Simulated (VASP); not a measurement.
# SiC (R3m) in VASP: a series of runs

SiC is run at these levels: r2SCAN; tasks: single point.

All numbers are computed with VASP 6.6.1; they aren't measurements. Logs are shortened: lines on timing, memory, paths and dates and some standing lists are left out, and cuts for length are marked.

**1. The cell of the first run**

The structure is trigonal, space group R3m (No. 160). The conventional cell has a = 6.161 Å, b = 6.161 Å, c = 7.545 Å, α = 90.00°, β = 90.00°, γ = 120.00°. Si (site symmetry 3m) has 4 C at 1.87 to 1.93 Å within 2.5 Å. Within 2.5 Å of Si (site symmetry m) lie 4 C at 1.89 Å. Within 2.5 Å of C (site symmetry 3m) lie 4 Si at 1.89 to 1.93 Å. Within 2.5 Å of C (site symmetry m) lie 4 Si at 1.87 to 1.89 Å.

**2. Single point, r2SCAN (atom 1 (Si) moved -0.040 Å towards its neighbour atom 5 (C) at 1.886 Å)**

Contents of POSCAR:

```
SiC
1.0
    4.3562899640      0.0000000000      0.0000000000
    0.0000000000     -4.3562899640      0.0000000000
    0.0000000000      0.0000000000     -4.3562899640
Si C
4 4
Direct
    0.0053013025      0.0053013025      0.0053013025
    0.5000000000      0.5000000000      0.0000000000
    0.5000000000      0.0000000000      0.5000000000
    0.0000000000      0.5000000000      0.5000000000
    0.7500000000      0.7500000000      0.7500000000
    0.2500000000      0.2500000000      0.7500000000
    0.2500000000      0.7500000000      0.2500000000
    0.7500000000      0.2500000000      0.2500000000
```

Contents of INCAR.step1:

```
SYSTEM = SiC
PREC = Accurate
ENCUT = 520
ISMEAR = 0
SIGMA = 0.05
LREAL = .False.
LASPH = .True.
NELM = 100
NBANDS = 26
GGA = PE
ALGO = Normal
EDIFF = 1E-4
LWAVE = .True.
LCHARG = .False.
```

Contents of INCAR.step2:

```
SYSTEM = SiC
PREC = Accurate
ENCUT = 520
EDIFF = 1E-6
ISMEAR = 0
SIGMA = 0.05
LREAL = .False.
LASPH = .True.
NELM = 100
ALGO = Normal
ISIF = 2
LWAVE = .False.
LCHARG = .True.
METAGGA = R2SCAN
LMIXTAU = .True.
LELF = .True.
LVHAR = .True.
NBANDS = 26
ISTART = 1
```

Contents of KPOINTS:

```
Automatic mesh
0
Gamma
  6 6 6
  0 0 0
```

Potentials or basis: VASP PAW PBE potentials, release 64 (Si, C).

The run is started by

```
$ cat potpaw_PBE.64/Si/POTCAR potpaw_PBE.64/C/POTCAR > POTCAR
$ cp INCAR.step1 INCAR
$ mpirun -np 1 vasp_std > vasp.out
$ cp INCAR.step2 INCAR
$ mpirun -np 1 vasp_std > vasp.out
```

OUTCAR:

```text
SYSTEM = SiC
   PREC = Accurate
   ENCUT = 520
   EDIFF = 1E-6
   ISMEAR = 0
   LREAL = .False.
   LASPH = .True.
   NELM = 100
   ISIF = 2
   METAGGA = R2SCAN
   ISTART = 1

 ion  position               nearest neighbor table
   1  0.005  0.005  0.005-   6 1.87   7 1.87   8 1.87   5 1.93   3 3.05   4 3.05   2 3.05   3 3.08
                             4 3.08   2 3.08   4 3.08   2 3.08   3 3.08   4 3.11   3 3.11   2 3.11
   2  0.500  0.500  0.000-   5 1.89   6 1.89   7 1.89   8 1.89   1 3.05   3 3.08   4 3.08   3 3.08
                             4 3.08   3 3.08   3 3.08   4 3.08   4 3.08   1 3.08   1 3.08   1 3.11
   3  0.500  0.000  0.500-   5 1.89   6 1.89   7 1.89   8 1.89   1 3.05   2 3.08   4 3.08   2 3.08
                             2 3.08   4 3.08   2 3.08   4 3.08   4 3.08   1 3.08   1 3.08   1 3.11
   4  0.000  0.500  0.500-   5 1.89   6 1.89   7 1.89   8 1.89   1 3.05   2 3.08   3 3.08   2 3.08
                             3 3.08   2 3.08   3 3.08   2 3.08   3 3.08   1 3.08   1 3.08   1 3.11
   5  0.750  0.750  0.750-   2 1.89   3 1.89   4 1.89   1 1.93
   6  0.250  0.250  0.750-   1 1.87   2 1.89   3 1.89   4 1.89
   7  0.250  0.750  0.250-   1 1.87   2 1.89   3 1.89   4 1.89
   8  0.750  0.250  0.250-   1 1.87   2 1.89   3 1.89   4 1.89

  LATTYP: Found a simple cubic cell.
 ALAT       =     4.3562899640

  Lattice vectors:

 A1 = (   4.3562899640,   0.0000000000,   0.0000000000)
 A2 = (   0.0000000000,  -4.3562899640,   0.0000000000)
 A3 = (   0.0000000000,   0.0000000000,  -4.3562899640)

Analysis of symmetry for initial positions (statically):
=====================================================================
 Subroutine PRICEL returns:
 Original cell was already a primitive cell.

 Routine SETGRP: Setting up the symmetry group for a
 simple cubic supercell.

 Subroutine GETGRP returns: Found  6 space group operations
 (whereof  6 operations were pure point group operations)
 out of a pool of 48 trial point group operations.

The static configuration has the point symmetry C_3v.

Analysis of symmetry for dynamics (positions and initial velocities):
=====================================================================
 Subroutine PRICEL returns:
 Original cell was already a primitive cell.

 Routine SETGRP: Setting up the symmetry group for a
 simple cubic supercell.

 Subroutine GETGRP returns: Found  6 space group operations
 (whereof  6 operations were pure point group operations)
 out of a pool of 48 trial point group operations.

The dynamic configuration has the point symmetry C_3v.

 Subroutine INISYM returns: Found  6 space group operations
 (whereof  6 operations are pure point group operations),
[... 117 lines left out ...]
   TEBEG  =    0.0;   TEEND  =   0.0 temperature during run
   PSTRESS=    0.0 pullay stress
   NELECT =      32.0000    total number of electrons
   NUPDOWN=      -1.0000    fix difference up-down
   EMIN   =  10.00;   EMAX   =-10.00  energy-range for DOS
   EFERMI =   0.00;   METHOD = LEGACY
   ISMEAR =     0;   SIGMA  =   0.05  broadening in eV -4-tet -1-fermi 0-gaus
   EFERMI_NEDOS =   21; number of points for ismear=-14 and -15
   IALGO  =     38    algorithm
   IMIX   =      4    mixing-type and parameters
     AMIX     =   0.40;   BMIX     =  1.00
     AMIX_MAG =   1.60;   BMIX_MAG =  1.00
  volume/ion in A,a.u.               =      10.33        69.74
  Fermi-wavevector in a.u.,A,eV,Ry     =   1.193094  2.254621 19.367534  1.423474
  Thomas-Fermi vector in A             =   2.329117
   LORBIT       =      0    0 simple, 1 ext, 2 COOP (PROOUT), +10 PAW based schemes
   METAGGA = R2SCAN    functional components
   LHFCALC =     F    Hartree Fock is set to
   AEXX    =    0.0000 exact exchange contribution
   IVDW    =     0    specifies the selected vdW correction
   LEPSILON=     F    determine dielectric tensor
   LRPA    =     F    only Hartree local field effects (RPA)
 non-spin polarized calculation
 Gauss-broadening in eV      SIGMA  =   0.05
  energy-cutoff  :      520.00
  volume of cell :       82.67
 maximum number of plane-waves:      2272
   NGX = 17   NGY = 17   NGZ = 17

 number of electron      32.0000007 magnetization

 Free energy of the ion-electron system (eV)
  ---------------------------------------------------
  ext. energy  EPLUGINS =         0.00000000
  ---------------------------------------------------
  free energy    TOTEN  =       -77.28794972 eV

  energy without entropy =      -77.28794972  energy(sigma->0) =      -77.28794972

 E-fermi :   8.3196     XC(G=0): -11.9397

 val. band max:        8.0565016610   @ k =   0.0000   0.0000   0.0000
 cond. band min:       9.5909440967   @ k =   0.0000   0.0000   0.0000
 fundamental gap:      1.5344424358
 Fermi energy:         8.3196439094

 k-point     1 :       0.0000    0.0000    0.0000
  band No.  band energies     occupation
      1      -8.1961      2.00000
      2      -3.1451      2.00000
      3      -3.1451      2.00000
      4      -3.0162      2.00000
      5      -0.0608      2.00000
      6      -0.0608      2.00000
[... 685 lines left out ...]
     25      17.4796      0.00000
     26      17.5414      0.00000

 [... further k-points ...]

------------------------ aborting loop because EDIFF is reached ----------------------------------------

  FORCE on cell =-STRESS in cart. coord.  units (eV):
  Direction    XX          YY          ZZ          XY          YZ          ZX
  --------------------------------------------------------------------------------------
  -------------------------------------------------------------------------------------
  Total       -0.0658908     -0.0658908     -0.0658908      0.1538241     -0.1538241      0.1538241
  in kB       -1.2769828     -1.2769828     -1.2769828      2.9811564     -2.9811564      2.9811564
  external PRESSURE =      -1.2769828 kB  Pullay stress =       0.0000000 kB

 VOLUME and BASIS-vectors are now :
 -----------------------------------------------------------------------------
  energy-cutoff  :      520.00
  volume of cell :       82.67
      direct lattice vectors                 reciprocal lattice vectors
     4.356289964  0.000000000  0.000000000     0.229553131  0.000000000  0.000000000
     0.000000000 -4.356289964  0.000000000     0.000000000 -0.229553131  0.000000000
     0.000000000  0.000000000 -4.356289964     0.000000000  0.000000000 -0.229553131

 POSITION                                       TOTAL-FORCE (eV/Angst)
 -----------------------------------------------------------------------------------
      0.02309     -0.02309     -0.02309        -0.578008      0.578008      0.578008
      2.17814     -2.17814      0.00000         0.133631     -0.133631      0.112458
      2.17814      0.00000     -2.17814         0.133631      0.112458     -0.133631
      0.00000     -2.17814     -2.17814        -0.112458     -0.133631     -0.133631
      3.26722     -3.26722     -3.26722         0.205512     -0.205512     -0.205512
      1.08907     -1.08907     -3.26722         0.114052     -0.114052      0.010413
      1.08907     -3.26722     -1.08907         0.114052      0.010413     -0.114052
      3.26722     -1.08907     -1.08907        -0.010413     -0.114052     -0.114052
 -----------------------------------------------------------------------------------
    total drift:                               -0.000067      0.000067      0.000067

  FREE ENERGIE OF THE ION-ELECTRON SYSTEM (eV)
  ---------------------------------------------------
  free  energy   TOTEN  =       -77.2879497163 eV

  energy  without entropy=      -77.2879497163  energy(sigma->0) =      -77.28794972
```

OSZICAR.step1:

```text
N       E                     dE             d eps       ncg     rms          rms(c)
DAV:   1     0.750482607471E+02    0.75048E+02   -0.14434E+04  1664   0.109E+03
DAV:   2    -0.605734668908E+02   -0.13562E+03   -0.12606E+03  2192   0.196E+02
DAV:   3    -0.675602984942E+02   -0.69868E+01   -0.69330E+01  2224   0.411E+01
DAV:   4    -0.676452382580E+02   -0.84940E-01   -0.84844E-01  2074   0.539E+00
DAV:   5    -0.676466543369E+02   -0.14161E-02   -0.14155E-02  2126   0.662E-01    0.176E+01
DAV:   6    -0.604050670886E+02    0.72416E+01   -0.19616E+01  2088   0.193E+01    0.797E+00
DAV:   7    -0.602432699639E+02    0.16180E+00   -0.20452E+00  2140   0.640E+00    0.349E+00
DAV:   8    -0.602115435631E+02    0.31726E-01   -0.10936E-01  1982   0.161E+00    0.837E-01
DAV:   9    -0.602091188754E+02    0.24247E-02   -0.15711E-02  2038   0.645E-01    0.172E-01
DAV:  10    -0.602095699796E+02   -0.45110E-03   -0.16981E-03  2086   0.199E-01    0.826E-02
DAV:  11    -0.602096090125E+02   -0.39033E-04   -0.20023E-04  1456   0.838E-02
   1 F= -.60209609E+02 E0= -.60209609E+02  d E =-.160223E-16
```

It took 60 s on 1 thread of Intel Xeon 6975P-C (Granite Rapids), shared host; peak memory 0.2 GiB.

Results:

```
Free energy            : -77.2879 eV
Pressure               : -0.1 GPa
Largest force          : 1.001 eV/Å
Band gap on the k mesh : 1.53 eV
```

Forces on the atoms (eV/Å):
```
Si  -0.578  0.578  0.578
Si   0.134 -0.134  0.112
Si   0.134  0.112 -0.134
Si  -0.112 -0.134 -0.134
C    0.206 -0.206 -0.206
C    0.114 -0.114  0.010
C    0.114  0.010 -0.114
C   -0.010 -0.114 -0.114
```

Levels at points of the mesh, in eV from the valence-band top:
```tsv
k point	band 12	band 13	band 14	band 15	band 16	band 17	band 18	band 19	band 20	band 21
(0.00, 0.00, 0.00)	-3.39	-3.35	-0.09	-0.09	0.00	1.53	1.73	1.73	4.76	4.76
(0.50, 0.00, 0.00)	-3.56	-2.16	-2.12	-2.04	-2.00	4.44	4.51	5.62	5.71	6.81
(0.50, 0.50, 0.00)	-4.45	-1.41	-1.31	-1.27	-1.22	5.93	6.00	6.02	6.10	9.37
(0.50, 0.50, 0.50)	-1.18	-1.18	-1.12	-1.12	-1.00	5.93	5.93	5.93	5.96	7.58
```

Caveat: the cell differs from its parent crystal (atom 1 (Si) moved -0.040 Å towards its neighbour atom 5 (C) at 1.886 Å); the PAW data sets were made with another functional, which shifts forces and pressure a little. A k mesh can miss the band edges.

**3. Single point, r2SCAN (atom 1 (Si) moved +0.120 Å towards its neighbour atom 5 (C) at 1.886 Å)**

POSCAR, as its differences from that of step 2:

```diff
@@ -8,3 +8,3 @@
 Direct
-    0.0053013025      0.0053013025      0.0053013025
+   -0.0159039074     -0.0159039074     -0.0159039074
     0.5000000000      0.5000000000      0.0000000000
```

INCAR.step1, as its differences from that of step 2:

```diff
@@ -7,3 +7,3 @@
 LASPH = .True.
-NELM = 100
+NELM = 80
 NBANDS = 26
```

Contents of INCAR.step2:

```
SYSTEM = SiC
PREC = Accurate
ENCUT = 520
EDIFF = 1E-6
ISMEAR = 0
SIGMA = 0.05
LREAL = .False.
LASPH = .True.
NELM = 80
ALGO = Normal
ISIF = 2
LWAVE = .False.
LCHARG = .False.
METAGGA = R2SCAN
LMIXTAU = .True.
NBANDS = 26
ISTART = 1
```

Contents of KPOINTS:

```
regular mesh
0
Gamma
  6 6 6
  0 0 0
```

Potentials or basis: VASP PAW PBE potentials, release 64 (Si, C).

The run is started by

```
$ cat potpaw_PBE.64/Si/POTCAR potpaw_PBE.64/C/POTCAR > POTCAR
$ cp INCAR.step1 INCAR
$ mpirun -np 1 vasp_std > vasp.out
$ cp INCAR.step2 INCAR
$ mpirun -np 1 vasp_std > vasp.out
```

Wall time 60 s (1 thread of Intel Xeon 6975P-C (Granite Rapids), shared host); peak memory 0.2 GiB.

The run converged. Its results:

- Free energy: -77.0975 eV
- Pressure: 0.4 GPa
- Largest force: 3.714 eV/Å
- Band gap on the k mesh: 1.45 eV

Forces in eV/Å, atoms in the order of the input:
```
Si   2.144 -2.144 -2.144
Si  -0.392  0.392 -0.337
Si  -0.392 -0.337  0.392
Si   0.337  0.392  0.392
C   -1.037  1.037  1.037
C   -0.328  0.328  0.004
C   -0.328  0.004  0.328
C   -0.004  0.328  0.328
```

Stress tensor (GPa, compression positive):
```
 0.41 -1.48 -1.48
-1.48  0.41  1.48
-1.48  1.48  0.41
```

Levels at points of the mesh, in eV from the valence-band top:
| k point | band 12 | band 13 | band 14 | band 15 | band 16 | band 17 | band 18 | band 19 | band 20 | band 21 |
| --- | --- | --- | --- | --- | --- | --- | --- | --- | --- | --- |
| (0.00, 0.00, 0.00) | -3.35 | -3.35 | -0.24 | 0.00 | 0.00 | 1.45 | 1.45 | 1.95 | 4.70 | 4.70 |
| (0.50, 0.00, 0.00) | -3.57 | -2.31 | -2.25 | -1.99 | -1.87 | 4.34 | 4.49 | 5.50 | 5.73 | 6.74 |
| (0.50, 0.50, 0.00) | -4.32 | -1.55 | -1.46 | -1.30 | -1.03 | 5.71 | 5.94 | 6.00 | 6.17 | 9.13 |
| (0.50, 0.50, 0.50) | -1.16 | -1.16 | -1.14 | -0.87 | -0.87 | 5.76 | 5.90 | 5.90 | 5.92 | 7.32 |

Caveat: the cell differs from its parent crystal (atom 1 (Si) moved +0.120 Å towards its neighbour atom 5 (C) at 1.886 Å); the PAW data sets were made with another functional, which shifts forces and pressure a little. A k mesh can miss the band edges.

**4. Single point, r2SCAN (atom 1 (Si) moved -0.080 Å towards its neighbour atom 5 (C) at 1.886 Å)**

POSCAR, as its differences from that of step 3:

```diff
@@ -8,3 +8,3 @@
 Direct
-   -0.0159039074     -0.0159039074     -0.0159039074
+    0.0106026049      0.0106026049      0.0106026049
     0.5000000000      0.5000000000      0.0000000000
```

Contents of INCAR.step1:

```
PREC = Accurate
ENCUT = 520
ISMEAR = 0
SIGMA = 0.05
LREAL = False
LASPH = True
NELM = 100
NBANDS = 26
GGA = PE
ALGO = Normal
EDIFF = 1E-4
LWAVE = True
LCHARG = False
```

Contents of INCAR.step2:

```
PREC = Accurate
ENCUT = 520
EDIFF = 1E-6
ISMEAR = 0
SIGMA = 0.05
LREAL = False
LASPH = True
NELM = 100
ALGO = Normal
ISIF = 2
LWAVE = False
LCHARG = True
METAGGA = R2SCAN
LMIXTAU = True
LELF = True
LVHAR = True
NBANDS = 26
ISTART = 1
```

Contents of KPOINTS:

```
regular mesh
0
Gamma
  6 6 6
```

The run is started by

```
$ cat potpaw_PBE.64/Si/POTCAR potpaw_PBE.64/C/POTCAR > POTCAR
$ cp INCAR.step1 INCAR
$ mpirun -np 1 vasp_std > vasp.out
$ cp INCAR.step2 INCAR
$ mpirun -np 1 vasp_std > vasp.out
```

It took 62 s on 1 thread of Intel Xeon 6975P-C (Granite Rapids), shared host; peak memory 0.21 GiB.

It converged, with:

* Free energy: -77.2295 eV
* Pressure: 0.0 GPa
* Largest force: 1.907 eV/Å
* Band gap on the k mesh: 1.33 eV

Forces in eV/Å, atoms in the order of the input:
```
Si  -1.101  1.101  1.101
Si   0.269 -0.269  0.225
Si   0.269  0.225 -0.269
Si  -0.225 -0.269 -0.269
C    0.359 -0.359 -0.359
C    0.228 -0.228  0.026
C    0.228  0.026 -0.228
C   -0.026 -0.228 -0.228
```

Stress tensor (GPa, compression positive):
```
 0.02  0.52  0.52
 0.52  0.02 -0.52
 0.52 -0.52  0.02
```

Levels at points of the mesh, in eV from the valence-band top:
```tsv
k point	band 13	band 14	band 15	band 16	band 17	band 18	band 19	band 20
(0.00, 0.00, 0.00)	-3.37	-0.18	-0.18	0.00	1.33	1.72	1.72	4.68
(0.50, 0.00, 0.00)	-2.30	-2.23	-2.07	-1.97	4.31	4.48	5.51	5.69
(0.50, 0.50, 0.00)	-1.58	-1.39	-1.30	-1.20	5.76	5.91	5.95	6.11
(0.50, 0.50, 0.50)	-1.26	-1.14	-1.14	-0.90	5.84	5.84	5.85	5.89
```

Caveat: the cell differs from its parent crystal (atom 1 (Si) moved -0.080 Å towards its neighbour atom 5 (C) at 1.886 Å); the PAW data sets were made with another functional, which shifts forces and pressure a little.

**5. The runs side by side**

| cell | gap on the mesh (eV) | pressure (GPa) | largest force (eV/Å) |
| --- | --- | --- | --- |
| as given, atomic positions A | 1.53 | -0.1 | 1.00 |
| as given, atomic positions B | 1.45 | 0.4 | 3.71 |
| as given, atomic positions C | 1.33 | 0.0 | 1.91 |

Alike in all rows: task single point; level r2SCAN; potentials or basis VASP PAW PBE potentials, release 64 (Si, C); no spin polarisation; k mesh 6 × 6 × 6; cutoff (eV) 520; smearing gaussian 0.05 eV.

Caveats: the PAW data sets were made with another functional, which shifts forces and pressure a little.

Total energies depend on the potentials used, so only differences within one code and one set of settings carry meaning.
